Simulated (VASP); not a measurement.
# Co (P3_221) in VASP: relaxation of cell and atoms with PBE

Aim: the relaxation of cell and atoms of Co with PBE.

Everything below comes from runs of VASP 6.6.1. Logs are shortened: lines on timing, memory, paths and dates and some standing lists are left out, and cuts for length are marked.

## Step 1: The cell of the first run

Symmetry: P3_221, No. 154, trigonal system. Conventional cell: a = 3.227 Å, b = 3.227 Å, c = 3.667 Å, α = 90.00°, β = 90.00°, γ = 120.00°. Co (site symmetry 2) has 2 Co at 1.72 Å within 2.3 Å.

## Step 2: Relaxation of cell and atoms, PBE

INCAR reads:

```
ALGO = Normal
EDIFF = 1E-6
EDIFFG = -0.04
ENCUT = 600
GGA = PE
IBRION = 2
ISIF = 3
ISMEAR = 0
LASPH = T
LCHARG = F
LREAL = F
LWAVE = F
NELM = 100
NSW = 90
PREC = Accurate
SIGMA = 0.1
```

KPOINTS reads:

```
k-points
0
Gamma
  6 6 6
```

POSCAR reads:

```
Co
1.0
    3.2269754373      0.0000000000      0.0000000000
   -1.6134877186      2.7946427061      0.0000000000
    0.0000000000      0.0000000000      3.6673091430
Co
3
Direct
    0.2170000000      0.0000000000      0.1666666667
    0.0000000000      0.2170000000      0.8333333333
    0.7830000000      0.7830000000      0.5000000000
```

Potentials or basis: VASP PAW PBE potentials, release 64 (Co).

Launch:

```
cat potpaw_PBE.64/Co/POTCAR > POTCAR
mpirun -np 1 vasp_std > vasp.out
```

OUTCAR:

```text
EDIFF = 1E-6
   EDIFFG = -0.04
   ENCUT = 600
   GGA = PE
   IBRION = 2
   ISIF = 3
   ISMEAR = 0
   LASPH = T
   LREAL = F
   NELM = 100
   NSW = 90
   PREC = Accurate

 ion  position               nearest neighbor table
   1  0.217  0.000  0.167-   3 1.72   2 1.72   3 2.57   3 2.57   2 2.57   2 2.57   2 2.73   3 2.73

   2  0.000  0.217  0.833-   3 1.72   1 1.72   3 2.57   3 2.57   1 2.57   1 2.57   1 2.73   3 2.73

   3  0.783  0.783  0.500-   2 1.72   1 1.72   2 2.57   1 2.57   1 2.57   2 2.57   2 2.73   1 2.73

  LATTYP: Found a hexagonal cell.
 ALAT       =     3.2269754373
 C/A-ratio  =     1.1364539998

  Lattice vectors:

 A1 = (   3.2269754373,   0.0000000000,   0.0000000000)
 A2 = (  -1.6134877186,   2.7946427061,   0.0000000000)
 A3 = (   0.0000000000,   0.0000000000,   3.6673091430)

Analysis of symmetry for initial positions (statically):
=====================================================================
 Subroutine PRICEL returns:
 Original cell was already a primitive cell.

 Routine SETGRP: Setting up the symmetry group for a
 hexagonal supercell.

 Subroutine GETGRP returns: Found  6 space group operations
 (whereof  2 operations were pure point group operations)
 out of a pool of 24 trial point group operations.

The static configuration has the point symmetry C_2 .
 The point group associated with its full space group is D_3 .

Analysis of symmetry for dynamics (positions and initial velocities):
=====================================================================
 Subroutine PRICEL returns:
 Original cell was already a primitive cell.

 Routine SETGRP: Setting up the symmetry group for a
 hexagonal supercell.

 Subroutine GETGRP returns: Found  6 space group operations
 (whereof  2 operations were pure point group operations)
 out of a pool of 24 trial point group operations.

The dynamic configuration has the point symmetry C_2 .
 The point group associated with its full space group is D_3 .

 Subroutine INISYM returns: Found  6 space group operations
 (whereof  2 operations are pure point group operations),
 and found     1 'primitive' translations

----------------------------------------------------------------------------------------

                                     Primitive cell

  volume of cell :      33.0727

  direct lattice vectors                    reciprocal lattice vectors
     3.226975437  0.000000000  0.000000000     0.309887701  0.178913748  0.000000000
[... 82 lines left out ...]
   ISPIN  =      1    spin polarized calculation?
   LNONCOLLINEAR =      F non collinear calculations
   LSORBIT =      F    spin-orbit coupling
   LASPH  =      T    aspherical Exc in radial PAW
   ENCUT  =  600.0 eV  44.10 Ry    6.64 a.u.   6.45  6.45  7.32*2*pi/ulx,y,z
   NELM   =    100;   NELMIN=  2; NELMDL= -5     # of ELM steps
   EDIFF  = 0.1E-05   stopping-criterion for ELM
   LREAL  =      F    real-space projection
   EDIFFG = -.4E-01   stopping-criterion for IOM
   NSW    =     90    number of steps for IOM
   IBRION =      2    ionic relax: 0-MD 1-quasi-New 2-CG
   NFREE  =      1    steps in history (QN), initial steepest desc. (CG)
   ISIF   =      3    stress and relaxation
   ISYM   =      2    0-nonsym 1-usesym 2-fastsym
   POTIM  = 0.5000    time-step for ionic-motion
   TEBEG  =    0.0;   TEEND  =   0.0 temperature during run
   PSTRESS=    0.0 pullay stress
   NELECT =      27.0000    total number of electrons
   NUPDOWN=      -1.0000    fix difference up-down
   EMIN   =  10.00;   EMAX   =-10.00  energy-range for DOS
   EFERMI =   0.00;   METHOD = LEGACY
   ISMEAR =     0;   SIGMA  =   0.10  broadening in eV -4-tet -1-fermi 0-gaus
   EFERMI_NEDOS =   21; number of points for ismear=-14 and -15
   IALGO  =     38    algorithm
   IMIX   =      4    mixing-type and parameters
     AMIX     =   0.40;   BMIX     =  1.00
     AMIX_MAG =   1.60;   BMIX_MAG =  1.00
  volume/ion in A,a.u.               =      11.02        74.40
  Fermi-wavevector in a.u.,A,eV,Ry     =   1.530052  2.891379 31.852053  2.341060
  Thomas-Fermi vector in A             =   2.637588
   LORBIT       =      0    0 simple, 1 ext, 2 COOP (PROOUT), +10 PAW based schemes
   GGA     = PE    functional components
   LHFCALC =     F    Hartree Fock is set to
   AEXX    =    0.0000 exact exchange contribution
   IVDW    =     0    specifies the selected vdW correction
   LEPSILON=     F    determine dielectric tensor
   LRPA    =     F    only Hartree local field effects (RPA)
 conjugate gradient relaxation of ions
 non-spin polarized calculation
 Gauss-broadening in eV      SIGMA  =   0.10
  energy-cutoff  :      600.00
  volume of cell :       33.07
 maximum number of plane-waves:      1125
 NGX is ok and might be reduce to    28
   NGX = 13   NGY = 13   NGZ = 15

--------------------------------------- Ionic step        1  -------------------------------------------

 number of electron      27.0000005 magnetization

 Free energy of the ion-electron system (eV)
  ---------------------------------------------------
  ext. energy  EPLUGINS =         0.00000000
  ---------------------------------------------------
  free energy    TOTEN  =       -13.17333841 eV

  energy without entropy =      -13.14942516  energy(sigma->0) =      -13.16138178

------------------------ aborting loop because EDIFF is reached ----------------------------------------

  FORCE on cell =-STRESS in cart. coord.  units (eV):
  Direction    XX          YY          ZZ          XY          YZ          ZX
  --------------------------------------------------------------------------------------
  -------------------------------------------------------------------------------------
  Total        9.7316535      9.7316535     27.1158208      0.0000000     -0.0000000      0.0000000
  in kB      471.4414339    471.4414339   1313.6021932      0.0000000     -0.0000000      0.0000000
  external PRESSURE =     752.1616870 kB  Pullay stress =       0.0000000 kB
[... 1061 lines left out ...]
      6       7.1180      2.00000
[... 9 lines left out ...]
     16      10.3798      0.00000
     17      10.5760      0.00000

 [... further k-points ...]

[... ionic steps 4 to 31 ...]

--------------------------------------- Ionic step       32  -------------------------------------------

 number of electron      26.9999921 magnetization

------------------------ aborting loop because EDIFF is reached ----------------------------------------
[... 69 lines left out ...]
--------------------------------------- Ionic step       34  -------------------------------------------

 number of electron      26.9999942 magnetization

 Free energy of the ion-electron system (eV)
  ---------------------------------------------------
  ext. energy  EPLUGINS =         0.00000000
  ---------------------------------------------------
  free energy    TOTEN  =       -20.42886477 eV

  energy without entropy =      -20.39942285  energy(sigma->0) =      -20.41414381

 E-fermi :  10.8945     XC(G=0): -13.7723

 val. band max:       10.8640214050   @ k =   0.0000   0.3333   0.3333
 cond. band min:      10.9171173936   @ k =   0.0000   0.3333   0.1667
 fundamental gap:      0.0530959886
 Fermi energy:        10.8944843704
[... 510 lines left out ...]
  FREE ENERGIE OF THE ION-ELECTRON SYSTEM (eV)
  ---------------------------------------------------
  free  energy   TOTEN  =       -20.4288647723 eV

  energy  without entropy=      -20.3994228496  energy(sigma->0) =      -20.41414381

 reached required accuracy - stopping structural energy minimisation
```

CONTCAR:

```text
Co
   1.00000000000000
     2.4516310280806168   -0.0000000000135201    0.0000000000000007
    -1.2258155140140317    2.1231747510335857   -0.0000000000000017
     0.0000000000000019   -0.0000000000000021    5.8998230212296763
  Co
     3
Direct
     0.3327935417304171    0.0000000000002745    0.1666666667000030
     0.0000000000001839    0.3327935417302359    0.8333333332999970
     0.6672064582693991    0.6672064582694901    0.5000000000000000

  0.00000000E+00  0.00000000E+00  0.00000000E+00
  0.00000000E+00  0.00000000E+00  0.00000000E+00
  0.00000000E+00  0.00000000E+00  0.00000000E+00
```

Wall time 14 min (1 thread of Intel Xeon 8259CL, shared host); peak memory 0.19 GiB.

Results:

| Item | Value |
| --- | --- |
| Free energy | -20.4289 eV |
| Relaxed volume | 10.24 Å³/atom |
| Relaxed cell | a = 2.452 Å, b = 2.452 Å, c = 5.900 Å, α = 90.00°, β = 90.00°, γ = 120.00° |
| Space group after relaxing (to 0.1 Å) | Fm-3m (No. 225) |
| Energy gained by relaxing | 2418.5 meV/atom |
| Ionic steps | 34 |
| Pressure after relaxing | -0.3 GPa |
| Largest force after relaxing | 0.006 eV/Å |

Forces in eV/Å, atoms in the order of the input:
```
Co   0.006  0.000  0.000
Co  -0.003  0.005  0.000
Co  -0.003 -0.005  0.000
```

Stress tensor (GPa, compression positive):
```
-0.26  0.00  0.00
 0.00 -0.26  0.00
 0.00  0.00 -0.42
```

Step by step:
```tsv
step	energy change (eV)	largest force (eV/Å)	pressure (GPa)	volume (Å³)
1	0.0000	11.9074	75.22	33.07
2	-0.9265	0.4872	-26.38	63.52
3	-1.8356	0.4048	-27.96	57.50
4	-2.5876	0.1480	-28.45	52.93
5	-4.2663	0.4175	-18.52	42.32
6	-4.1125	2.5878	4.43	37.53
7	-4.3643	0.8376	-13.31	40.71
8	-4.3704	1.0680	-10.75	40.09
9	-4.6888	1.0586	0.76	36.11
10	-4.7175	1.0076	7.78	34.60
11	-4.8642	0.1821	4.12	34.73
12	-4.8738	0.0451	3.62	34.78
13	-4.8746	0.0125	-3.30	36.10
14	-4.8816	0.0131	-0.08	35.45
15	-4.8824	0.0091	0.01	35.44
16	-4.8857	0.0019	-0.02	35.42
17	-4.8949	0.0198	-0.05	35.36
18	-4.9256	0.0262	-0.02	35.20
19	-5.0786	0.0626	0.01	34.72
20	-6.0241	0.0707	-2.26	33.17
21	-6.4369	0.5227	30.92	28.16
22	-7.0926	0.4417	-0.22	31.11
23	-7.1510	0.5191	8.40	29.84
24	-7.1843	0.5046	5.06	30.24
25	-7.1755	0.5115	6.59	30.06
26	-7.1960	0.4575	2.24	30.50
27	-7.2026	0.3605	-5.21	31.36
28	-7.2052	0.3926	-2.68	31.06
29	-7.2158	0.3534	-2.24	31.01
30	-7.2386	0.2303	-1.26	30.87
31	-7.2418	0.0144	1.61	30.57
32	-7.2475	0.0918	0.32	30.70
33	-7.2550	0.0283	-0.14	30.71
34	-7.2555	0.0062	-0.31	30.71
```

Final structure:
```xyz
3
Lattice="2.4516 0.0000 0.0000 -1.2258 2.1232 0.0000 0.0000 0.0000 5.8998" Properties=species:S:1:pos:R:3 pbc="T T T"
Co    0.8159    0.0000    0.9833
Co   -0.4079    0.7066    4.9165
Co    0.8179    1.4166    2.9499
```

Levels at points of the mesh, in eV from the Fermi level:
```tsv
k point	band 10	band 11	band 12	band 13	band 14	band 15	band 16	band 17
(0.00, 0.00, 0.00)	-1.74	-1.74	-1.74	-0.51	-0.51	-0.08	-0.07	-0.07
(0.50, 0.00, 0.00)	-1.50	0.38	0.42	0.42	0.62	0.65	2.59	2.59
(0.00, 0.00, 0.50)	-1.65	-1.65	-0.61	-0.61	-0.61	-0.61	0.15	0.42
(0.50, 0.00, 0.50)	-0.26	-0.26	-0.10	0.38	0.42	0.50	0.50	3.43
```

Caveat: the k points lie up to 0.49 Å⁻¹ apart in the final cell; the highest band is partly filled, so the run has too few bands; a cell axis changed by over 15 % at a fixed basis, so the end point is rough; the run has no spin polarisation. Spin polarisation is off, so any magnetic state and its effect on volume and gap are missing.
